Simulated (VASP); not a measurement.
Wanted: the native input for a VASP 6.6.1 run.

| Property | Result |
| --- | --- |
| Task | single point |
| Functional | PBEsol |
| Potentials or basis | VASP PAW PBE potentials, release 64 (Al, In_d, N) |
| Cutoff | 520 eV |
| k mesh | 6 × 6 × 1 |
| Occupations | fermi-dirac, width 0.05 eV |
| Spin | no spin polarisation |
| Dipole correction | no |
| Further INCAR settings | ALGO = Normal; EDIFF = 1e-06; NBANDS = 56 |

The structure of AlIn2N3 (an interface model) lies in POSCAR:

```
AlIn2N3
1.0
    3.5369290000      0.0000000000      0.0000000000
   -1.7684650000      3.0630700000      0.0000000000
    0.0000000000      0.0000000000     15.7970540000
Al In N
2 4 6
Direct
    0.6666670000      0.3333330000      0.1408110000
    0.3333330000      0.6666670000      0.2824720000
    0.6666670000      0.3333330000      0.4329840000
    0.6666670000      0.3333330000      0.7913240000
    0.3333330000      0.6666670000      0.6121540000
    0.3333330000      0.6666670000      0.9704930000
    0.3333330000      0.6666670000      0.1073790000
    0.3333330000      0.6666670000      0.3907010000
    0.3333330000      0.6666670000      0.7490400000
    0.6666670000      0.3333330000      0.2490400000
    0.6666670000      0.3333330000      0.5698700000
    0.6666670000      0.3333330000      0.9282090000
```

One way to write it, as run:

INCAR

```
SYSTEM = AlIn2N3
ALGO = Normal ; EDIFF = 1E-6
ENCUT = 520 ; GGA = PS
GGA_COMPAT = .FALSE. ; ISIF = 2
ISMEAR = -1 ; LASPH = .TRUE.
LCHARG = .FALSE. ; LREAL = .FALSE.
LWAVE = .FALSE. ; NBANDS = 56
NELM = 120 ; PREC = Accurate
SIGMA = 0.05
```

KPOINTS

```
k-points
0
G
  6 6 1
  0 0 0
```

Potentials or basis: VASP PAW PBE potentials, release 64 (Al, In_d, N).

Run with:

```sh
$ cat potpaw_PBE.64/Al/POTCAR potpaw_PBE.64/In_d/POTCAR potpaw_PBE.64/N/POTCAR > POTCAR
$ mpirun -np 1 vasp_std > vasp.out
```

Results of the run:

| Property | Result |
| --- | --- |
| Pressure | -2.2 GPa |
| Largest force | 4.187 eV/Å |
| Band gap on the k mesh | 0.42 eV, direct |

Caveat: the PAW data sets were made with another functional, which shifts forces and pressure a little; spin-orbit coupling is left out, which moves the levels of the heavy elements.

Wall time 52 s on 1 thread of Intel(R) Xeon(R) 6975P-C (Granite Rapids), with other jobs on the host, peak memory 0.31 GiB.
